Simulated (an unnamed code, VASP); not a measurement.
**Two plane-wave programs on Sr2Ge2As**

Contents of INCAR:

```
PREC     = Accurate       # precision mode
ENCUT    = 600            # plane-wave cutoff, eV
EDIFF    = 1E-6           # SCF threshold, eV
ISMEAR   = 0              # smearing method
SIGMA    = 0.1            # smearing width, eV
LREAL    = False          # projectors in reciprocal space
LASPH    = True           # aspherical terms in the spheres
NELM     = 60             # most SCF steps
ALGO     = Normal         # electronic algorithm
ISIF     = 3              # what is computed and relaxed
LWAVE    = False          # write WAVECAR
LCHARG   = False          # write CHGCAR
GGA      = PE             # functional
IBRION   = 2              # ionic algorithm
NSW      = 90             # ionic steps
EDIFFG   = -0.04          # ionic threshold
```

The input KPOINTS:

```
regular mesh
0
Gamma
  6 6 4
```

POSCAR

```
Sr2Ge2As
1.0
    4.2155311300      0.0000000000      0.0000000000
   -2.1077655600      3.6507570500      0.0000000000
    0.0000000000      0.0000000000      7.3932153800
Sr Ge As
2 2 1
Direct
    0.3333333300      0.6666666700      0.2899999900
    0.6666666700      0.3333333300      0.7100000100
    0.3333333300      0.6666666700      0.6200000000
    0.6666666700      0.3333333300      0.3800000000
    0.0000000000      0.0000000000      0.0000000000
```

Input for the unnamed code:

```yaml
crystal:
  lattice:
    - [4.21553113, 0.0, 0.0]
    - [-2.10776556, 3.65075705, 0.0]
    - [0.0, 0.0, 7.39321538]
  atoms:
    - { symbol: Sr, position: [0.33333333, 0.66666667, 0.28999999] }
    - { symbol: Sr, position: [0.66666667, 0.33333333, 0.71000001] }
    - { symbol: Ge, position: [0.33333333, 0.66666667, 0.62] }
    - { symbol: Ge, position: [0.66666667, 0.33333333, 0.38] }
    - { symbol: As, position: [0.0, 0.0, 0.0] }
basis:
  ecutwfc: 420
kpoints:
  mp_grid: { grid: [6, 6, 4] }
hamiltonian:
  xc: pbe
scf:
  occupations: { method: gaussian, width: 0.1 }
  lower_state_search: "off"
output:
  forces: true
  stress: true
  eigenvalues: true
relax:
  adjacent_minimum: "off"
  f_tol: 0.04
  max_steps: 70
  cell: { stress_tol: 0.4 }
```

Change from the starting cell: species swapped into the Pr2SeO2 type (P-3m1, No. 164).

Alike in both runs: task relaxation of cell and atoms; functional PBE; k mesh 6 × 6 × 4; occupations gaussian, width 0.1 eV; no spin polarisation.

```csv
,VASP,unnamed code
version,VASP 6.6.1,unnamed code
potentials or method,"VASP PAW PBE potentials, release 64 (Sr_sv, Ge_d, As), cutoff 600 eV","scalar-relativistic, plane waves, PAW"
valence electrons in the cell,53,63
```

The unnamed code gave:

```
gap on the k mesh at the Fermi level, each at its own relaxed structure (eV) : none
relaxed volume (Å³/atom)                                                     : 30.05
relaxed cell length with the largest relative difference (Å)                 : 4.291
```

Task: Estimate VASP's values.

Result: gap on the k mesh at the Fermi level, each at its own relaxed structure (eV): none; relaxed volume (Å³/atom): 30.00; relaxed cell length with the largest relative difference (Å): 4.287.

A gap of «none» marks a metal or a gap that the smearing closes. VASP's potentials hold 53 valence electrons a cell and the unnamed code's 63, so a difference there can come from the potentials and not from the codes.

Noted on VASP's run: the volume moved by over 15 %.

Cost of the runs:

- unnamed code: 188 s of wall time on 1 thread of an Intel Xeon Platinum 8259CL (Skylake/Cascade Lake), started by `dft run input.yaml --threads 1 --pin off --max-ram 2560MiB --backend cpu --events-out ev --progress --plain --runs-dir out`.

Each run was timed once on a host shared with other jobs, which can slow it. The unnamed code's time covers its whole relaxation, of 15 steps. The unnamed code was a development build. These times show the scale of the cost.
